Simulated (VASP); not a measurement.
# Zn (I4_1/amd) in VASP: single point with PBEsol

Aim: the single point of Zn with PBEsol.

Program: VASP 6.6.1. These are calculated values, not measurements. Logs are shortened: lines on timing, memory, paths and dates and some standing lists are left out, and cuts for length are marked.

### 1 The cell of the first run

The structure is tetragonal, space group I4_1/amd (No. 141). The conventional cell has a = 5.083 Å, b = 5.083 Å, c = 2.489 Å, α = 90.00°, β = 90.00°, γ = 90.00°. Zn (site symmetry -4m2) has 10 Zn at 2.49 to 3.15 Å within 3.3 Å.

### 2 Single point, PBEsol

File INCAR:

```
SYSTEM = Zn
ALGO = Fast
EDIFF = 1E-7
ENCUT = 520
GGA = PS
ISIF = 2
ISMEAR = 0
LASPH = .True.
LCHARG = .False.
LREAL = .False.
LWAVE = .False.
NBANDS = 19
NELM = 60
PREC = Accurate
SIGMA = 0.1
```

File KPOINTS:

```
k-points
0
Gamma
  18 18 18
  0 0 0
```

File POSCAR:

```
Zn
1.0
   -2.5417281208      2.5417281208      1.2445495855
    2.5417281208     -2.5417281208      1.2445495855
    2.5417281208      2.5417281208     -1.2445495855
Zn
2
Direct
    0.7500000000      0.2500000000      0.5000000000
    0.0000000000      0.0000000000      0.0000000000
```

Potentials or basis: VASP PAW PBE potentials, release 64 (Zn).

On the command line:

```sh
$ cat potpaw_PBE.64/Zn/POTCAR > POTCAR
$ mpirun -np 1 vasp_std > vasp.out
```

OUTCAR:

```text
SYSTEM = Zn
   EDIFF = 1E-7
   ENCUT = 520
   GGA = PS
   ISIF = 2
   ISMEAR = 0
   LASPH = .True.
   LREAL = .False.
   NELM = 60
   PREC = Accurate

 ion  position               nearest neighbor table
   1  0.750  0.250  0.500-   2 2.62   2 2.62   2 2.62   2 2.62
   2  0.000  0.000  0.000-   1 2.62   1 2.62   1 2.62   1 2.62

  LATTYP: Found a body centered tetragonal cell.
 ALAT       =     5.0834562416
 C/A-ratio  =     0.4896470143

  Lattice vectors:

 A1 = (  -2.5417281208,   2.5417281208,   1.2445495855)
 A2 = (   2.5417281208,  -2.5417281208,   1.2445495855)
 A3 = (   2.5417281208,   2.5417281208,  -1.2445495855)

Analysis of symmetry for initial positions (statically):
=====================================================================
 Subroutine PRICEL returns:
 Original cell was already a primitive cell.

 Routine SETGRP: Setting up the symmetry group for a
 body centered tetragonal supercell.

 Subroutine GETGRP returns: Found 16 space group operations
 (whereof  8 operations were pure point group operations)
 out of a pool of 16 trial point group operations.

The static configuration has the point symmetry D_2d.
 The point group associated with its full space group is D_4h.

Analysis of symmetry for dynamics (positions and initial velocities):
=====================================================================
 Subroutine PRICEL returns:
 Original cell was already a primitive cell.

 Routine SETGRP: Setting up the symmetry group for a
 body centered tetragonal supercell.

 Subroutine GETGRP returns: Found 16 space group operations
 (whereof  8 operations were pure point group operations)
 out of a pool of 16 trial point group operations.

The dynamic configuration has the point symmetry D_2d.
 The point group associated with its full space group is D_4h.

 Subroutine INISYM returns: Found 16 space group operations
 (whereof  8 operations are pure point group operations),
 and found     1 'primitive' translations

----------------------------------------------------------------------------------------

                                     Primitive cell

  volume of cell :      32.1611

  direct lattice vectors                    reciprocal lattice vectors
    -2.541728121  2.541728121  1.244549585     0.000000000  0.196716555  0.401751771
     2.541728121 -2.541728121  1.244549585     0.196716555  0.000000000  0.401751771
     2.541728121  2.541728121 -1.244549585     0.196716555  0.196716555  0.000000000

  length of vectors
     3.803901596  3.803901596  3.803901596     0.447327496  0.447327496  0.278199220

  position of ions in fractional coordinates (direct lattice)
     0.750000000  0.250000000  0.500000000
     0.000000000  0.000000000  0.000000000

  ion indices of the primitive-cell ions
   primitive index   ion index
                 1           1
                 2           2

----------------------------------------------------------------------------------------

 KPOINTS: k-points

Automatic generation of k-mesh.
 Grid dimensions read from file:
 generate k-points for:   18   18   18

 Generating k-lattice:

  Cartesian coordinates                     Fractional coordinates (reciprocal lattice)
     0.000000000  0.010928698  0.022319543     0.055555556  0.000000000 -0.000000000
     0.010928698  0.000000000  0.022319543     0.000000000  0.055555556 -0.000000000
     0.010928698  0.010928698  0.000000000     0.000000000  0.000000000  0.055555556

  Length of vectors
     0.024851528  0.024851528  0.015455512

  Shift w.r.t. Gamma in fractional coordinates (k-lattice)
     0.000000000  0.000000000  0.000000000

 Subroutine IBZKPT returns following result:
 ===========================================

 Found    480 irreducible k-points:

 Following reciprocal coordinates:
            Coordinates               Weight
  0.000000  0.000000  0.000000      1.000000
  0.055556 -0.000000  0.000000      8.000000
  0.111111 -0.000000  0.000000      8.000000
  0.166667  0.000000 -0.000000      8.000000
  0.222222  0.000000  0.000000      8.000000
  0.277778  0.000000 -0.000000      8.000000
[... 16 lines left out ...]
 -0.277778  0.055556  0.000000     16.000000
 -0.222222  0.055556  0.000000     16.000000
 [... further k-points ...]
   k-points           NKPTS =    480   k-points in BZ     NKDIM =    480   number of bands    NBANDS=     19
   number of dos      NEDOS =    301   number of ions     NIONS =      2
   total plane-waves  NPLWV =  21952
   dimension x,y,z NGX =    28 NGY =   28 NGZ =   28
   dimension x,y,z NGXF=    56 NGYF=   56 NGZF=   56
   ions per type =               2
   NGX,Y,Z   is equivalent  to a cutoff of  12.24, 12.24, 12.24 a.u.
   NGXF,Y,Z  is equivalent  to a cutoff of  24.47, 24.47, 24.47 a.u.
 SYSTEM =  Zn
   PREC   = accura    normal or accurate (medium, high low for compatibility)
   ISTART =      0    job   : 0-new  1-cont  2-samecut
   ICHARG =      2    charge: 1-file 2-atom 10-const
   ISPIN  =      1    spin polarized calculation?
   LNONCOLLINEAR =      F non collinear calculations
   LSORBIT =      F    spin-orbit coupling
   LASPH  =      T    aspherical Exc in radial PAW
   ENCUT  =  520.0 eV  38.22 Ry    6.18 a.u.   7.07  7.07  7.07*2*pi/ulx,y,z
   NELM   =     60;   NELMIN=  2; NELMDL= -5     # of ELM steps
   EDIFF  = 0.1E-06   stopping-criterion for ELM
   LREAL  =      F    real-space projection
   EDIFFG = 0.1E-05   stopping-criterion for IOM
   NSW    =      0    number of steps for IOM
   IBRION =     -1    ionic relax: 0-MD 1-quasi-New 2-CG
   NFREE  =      0    steps in history (QN), initial steepest desc. (CG)
   ISIF   =      2    stress and relaxation
   ISYM   =      2    0-nonsym 1-usesym 2-fastsym
   POTIM  = 0.5000    time-step for ionic-motion
   TEBEG  =    0.0;   TEEND  =   0.0 temperature during run
   PSTRESS=    0.0 pullay stress
   NELECT =      24.0000    total number of electrons
   NUPDOWN=      -1.0000    fix difference up-down
   EMIN   =  10.00;   EMAX   =-10.00  energy-range for DOS
   EFERMI =   0.00;   METHOD = LEGACY
   ISMEAR =     0;   SIGMA  =   0.10  broadening in eV -4-tet -1-fermi 0-gaus
   EFERMI_NEDOS =   21; number of points for ismear=-14 and -15
   IALGO  =     68    algorithm
   IMIX   =      4    mixing-type and parameters
     AMIX     =   0.40;   BMIX     =  1.00
     AMIX_MAG =   1.60;   BMIX_MAG =  1.00
  volume/ion in A,a.u.               =      16.08       108.52
  Fermi-wavevector in a.u.,A,eV,Ry     =   1.484916  2.806084 30.000499  2.204974
  Thomas-Fermi vector in A             =   2.598393
   LORBIT       =      0    0 simple, 1 ext, 2 COOP (PROOUT), +10 PAW based schemes
   GGA     = PS    functional components
   LHFCALC =     F    Hartree Fock is set to
   AEXX    =    0.0000 exact exchange contribution
   IVDW    =     0    specifies the selected vdW correction
   LEPSILON=     F    determine dielectric tensor
   LRPA    =     F    only Hartree local field effects (RPA)
 non-spin polarized calculation
 RMM-DIIS sequential band-by-band and
 Gauss-broadening in eV      SIGMA  =   0.10
  energy-cutoff  :      520.00
  volume of cell :       32.16
 maximum number of plane-waves:       888
   NGX = 15   NGY = 15   NGZ = 15

 number of electron      23.9999961 magnetization

 Free energy of the ion-electron system (eV)
  ---------------------------------------------------
  ext. energy  EPLUGINS =         0.00000000
  ---------------------------------------------------
  free energy    TOTEN  =        -2.71734309 eV

  energy without entropy =       -2.71372543  energy(sigma->0) =       -2.71553426

 E-fermi :   2.4470     XC(G=0): -11.3672

 val. band max:        2.4447030075   @ k =   0.2778   0.2778   0.0556
 cond. band min:       2.4729599432   @ k =   0.2778   0.2222   0.0556
 fundamental gap:      0.0282569357
 Fermi energy:         2.4469626817

 k-point     1 :       0.0000    0.0000    0.0000
  band No.  band energies     occupation
      1      -7.4657      2.00000
      2      -5.7272      2.00000
      3      -5.6765      2.00000
      4      -5.6316      2.00000
      5      -5.5789      2.00000
      6      -4.5699      2.00000
[... 11 lines left out ...]
     18      18.2654      0.00000
     19      19.8351      0.00000

 k-point     2 :       0.0556   -0.0000    0.0000
  band No.  band energies     occupation
      1      -7.3666      2.00000
      2      -5.6990      2.00000
      3      -5.6599      2.00000
      4      -5.6086      2.00000
      5      -5.5546      2.00000
      6      -4.6231      2.00000
[... 11 lines left out ...]
     18      18.5436      0.00000
     19      19.3632      0.00000

 k-point     3 :       0.1111   -0.0000    0.0000
  band No.  band energies     occupation
      1      -7.0733      2.00000
      2      -5.6411      2.00000
      3      -5.6123      2.00000
      4      -5.5195      2.00000
      5      -5.4829      2.00000
      6      -4.7268      2.00000
[... 11 lines left out ...]
     18      17.2514      0.00000
     19      18.1560      0.00000

 k-point     4 :       0.1667    0.0000   -0.0000
  band No.  band energies     occupation
      1      -6.6025      2.00000
      2      -5.5820      2.00000
      3      -5.5408      2.00000
      4      -5.3765      2.00000
      5      -5.3466      2.00000
      6      -4.8640      2.00000
[... 407 lines left out ...]
     18      13.2556      0.00000
     19      14.0610      0.00000

 k-point    23 :      -0.2778    0.0556    0.0000
  band No.  band energies     occupation
      1      -5.9013      2.00000
      2      -5.4991      2.00000
      3      -5.4340      2.00000
      4      -5.2282      2.00000
      5      -5.1638      2.00000
      6      -4.9871      2.00000
[... 11 lines left out ...]
     18      14.1955      0.00000
     19      15.3875      0.00000

 k-point    24 :      -0.2222    0.0556    0.0000
  band No.  band energies     occupation
      1      -6.4710      2.00000
      2      -5.5587      2.00000
      3      -5.5127      2.00000
      4      -5.3930      2.00000
      5      -5.3504      2.00000
      6      -4.8540      2.00000
[... 11 lines left out ...]
     18      15.7566      0.00000
     19      16.0468      0.00000

 [... further k-points ...]

------------------------ aborting loop because EDIFF is reached ----------------------------------------

  FORCE on cell =-STRESS in cart. coord.  units (eV):
  Direction    XX          YY          ZZ          XY          YZ          ZX
  --------------------------------------------------------------------------------------
  -------------------------------------------------------------------------------------
  Total        0.0535670      0.0535670      0.0915407      0.0000000      0.0000000      0.0000000
  in kB        2.6685630      2.6685630      4.5603127      0.0000000      0.0000000      0.0000000
  external PRESSURE =       3.2991462 kB  Pullay stress =       0.0000000 kB

 VOLUME and BASIS-vectors are now :
 -----------------------------------------------------------------------------
  energy-cutoff  :      520.00
  volume of cell :       32.16
      direct lattice vectors                 reciprocal lattice vectors
    -2.541728121  2.541728121  1.244549585     0.000000000  0.196716555  0.401751771
     2.541728121 -2.541728121  1.244549585     0.196716555  0.000000000  0.401751771
     2.541728121  2.541728121 -1.244549585     0.196716555  0.196716555  0.000000000

 POSITION                                       TOTAL-FORCE (eV/Angst)
 -----------------------------------------------------------------------------------
      0.00000      2.54173      0.62227         0.000000      0.000000      0.000000
      0.00000      0.00000      0.00000        -0.000000     -0.000000     -0.000000
 -----------------------------------------------------------------------------------
    total drift:                               -0.000000      0.000000      0.000000

  FREE ENERGIE OF THE ION-ELECTRON SYSTEM (eV)
  ---------------------------------------------------
  free  energy   TOTEN  =        -2.7173430933 eV

  energy  without entropy=       -2.7137254283  energy(sigma->0) =       -2.71553426
```

It took 3.2 min on 1 thread of AMD EPYC 9R45 (Zen 5), shared host; peak memory 0.31 GiB.

Results:

- Free energy: -2.7173 eV
- Pressure: 0.3 GPa
- Band gap on the k mesh: zero (bands 12 and 13 overlap by 7.24 eV)

Levels at points of the mesh, in eV from the Fermi level:
```csv
k point,band 8,band 9,band 10,band 11,band 12,band 13,band 14,band 15,band 16,band 17
"(0.00, 0.00, 0.00)",-7.01,-7.01,-6.92,-6.70,1.16,1.16,2.91,6.15,12.80,12.80
"(0.50, 0.00, 0.00)",-7.01,-6.88,-6.69,-2.13,-1.01,2.50,3.78,4.71,6.81,9.51
"(0.50, 0.50, 0.00)",-7.02,-6.94,-6.94,-6.32,-6.32,4.94,4.94,6.73,6.73,16.82
"(0.50, 0.50, 0.50)",-7.00,-6.99,-6.99,-3.38,-3.38,-3.05,-3.05,15.34,15.34,17.76
```

Caveat: the PAW data sets were made with another functional, which shifts forces and pressure a little.
